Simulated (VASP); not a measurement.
Write the native input for VASP 6.6.1 that does the following.

```yaml
Task: single point
Functional: HSE06
Potentials_or_basis: VASP PAW PBE potentials, release 64 (N)
Cutoff: 520 eV
k_mesh: 4 × 4 × 4
Occupations: fermi-dirac, width 0.05 eV
Spin: no spin polarisation
Dipole_correction: no
Grid_for_exact_exchange_PRECFOCK: Fast
Further_INCAR_settings: ALGO = Normal; EDIFF = 1e-06; NBANDS = 30
Share_of_exact_exchange: 0.25
Screening_parameter: 0.2079 1/Å
```

The system is N.

```xyz
8
Lattice="5.8151 0.0000 0.0000 0.0000 5.8151 0.0000 0.0000 0.0000 5.8151" Properties=species:S:1:pos:R:3 pbc="T T T"
N     0.2667    2.6409    3.1742
N     2.6409    3.1742    0.2667
N     3.1742    0.2667    2.6409
N     5.5484    5.5484    5.5484
N     5.4435    3.2791    2.5360
N     3.2791    2.5360    5.4435
N     2.5360    5.4435    3.2791
N     0.3716    0.3716    0.3716
```

One way to write it, as run:

POSCAR

```
N
1.0
    5.8151017200      0.0000000000      0.0000000000
    0.0000000000      5.8151017200      0.0000000000
    0.0000000000      0.0000000000      5.8151017200
N
8
Direct
    0.0458611400      0.4541388600      0.5458611400
    0.4541388600      0.5458611400      0.0458611400
    0.5458611400      0.0458611400      0.4541388600
    0.9541388600      0.9541388600      0.9541388600
    0.9360985600      0.5639014400      0.4360985600
    0.5639014400      0.4360985600      0.9360985600
    0.4360985600      0.9360985600      0.5639014400
    0.0639014400      0.0639014400      0.0639014400
```

INCAR.step1

```
PREC = Accurate
ENCUT = 520
EDIFF = 1E-5
ISMEAR = -1
SIGMA = 0.05
LREAL = F
LASPH = T
NELM = 100
ALGO = Normal
ISIF = 2
LWAVE = T
LCHARG = F
GGA = PE
NBANDS = 30
KPAR = 4
```

INCAR.step2

```
PREC = Accurate
ENCUT = 520
EDIFF = 1E-6
ISMEAR = -1
SIGMA = 0.05
LREAL = F
LASPH = T
NELM = 100
ALGO = Normal
ISIF = 2
LWAVE = F
LCHARG = F
GGA = PE
LHFCALC = T
HFSCREEN = 0.2079
PRECFOCK = Fast
ISTART = 1
NBANDS = 30
KPAR = 4
```

KPOINTS

```
regular mesh
0
Gamma
  4 4 4
```

Potentials or basis: VASP PAW PBE potentials, release 64 (N).

Launch:

```console
$ cat potpaw_PBE.64/N/POTCAR > POTCAR
$ cp INCAR.step1 INCAR
$ mpirun -np 4 vasp_std > vasp.out
$ cp INCAR.step2 INCAR
$ mpirun -np 4 vasp_std > vasp.out
```

It gave:

The pressure is -0.7 GPa. The largest force is 0.561 eV/Å and the band gap on the k mesh is 9.72 eV (least direct gap 9.74 eV).

Caveat: the standard files for N, O and F lose accuracy on very short bonds; this functional lacks dispersion, which holds the molecules together, so the pressure and a relaxed volume are unreliable; the PAW data sets were made with another functional, which shifts forces and pressure a little.

Run time: 5.9 min on 4 MPI ranks on Intel(R) Xeon(R) Platinum 8488C (Sapphire Rapids), with other jobs on the host, peak memory 0.44 GiB a rank.
